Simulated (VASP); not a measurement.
The system is RbZnCl3.

```
CELL_PARAMETERS angstrom
4.93807 0.00000 0.00000
0.00000 4.93807 0.00000
0.00000 0.00000 4.93807
ATOMIC_POSITIONS crystal
Rb 0.00000 0.00000 0.00000
Zn 0.50000 0.50000 0.50000
Cl 0.50000 0.50000 0.00000
Cl 0.50000 0.00000 0.50000
Cl 0.00000 0.50000 0.50000
```

Base run:

```yaml
Program: VASP 6.6.1
Functional: PBE
Potentials_or_basis: VASP PAW PBE potentials, release 64 (Rb_sv, Zn, Cl)
Cutoff: 520 eV
k_mesh: 6 × 6 × 6
Occupations: gaussian, width 0.01 eV
Spin: no spin polarisation
```

Its results: band gap on the k mesh 1.54 eV (least direct gap 1.97 eV); pressure 1.7 GPa.

Task: The run is repeated on the same cell with these changes: functional from PBE to r2SCAN. What comes out?

Result: Band gap on the k mesh 2.19 eV (least direct gap 2.63 eV); pressure 0.1 GPa.

Caveats: the PAW data sets were made with another functional, which shifts forces and pressure a little (at least some runs).

A k mesh can miss the band edges.

Wall-clock times with 5 atoms in the input: PBE single point, 1.7 min; r2SCAN single point, 7.2 min. They ran on one MPI rank of AMD EPYC 7R43 (Zen 3). Launch command: `mpirun -np 1 vasp_std > vasp.out`. The times give a sense of scale, and aren't a controlled comparison. The hosts were shared with other jobs.
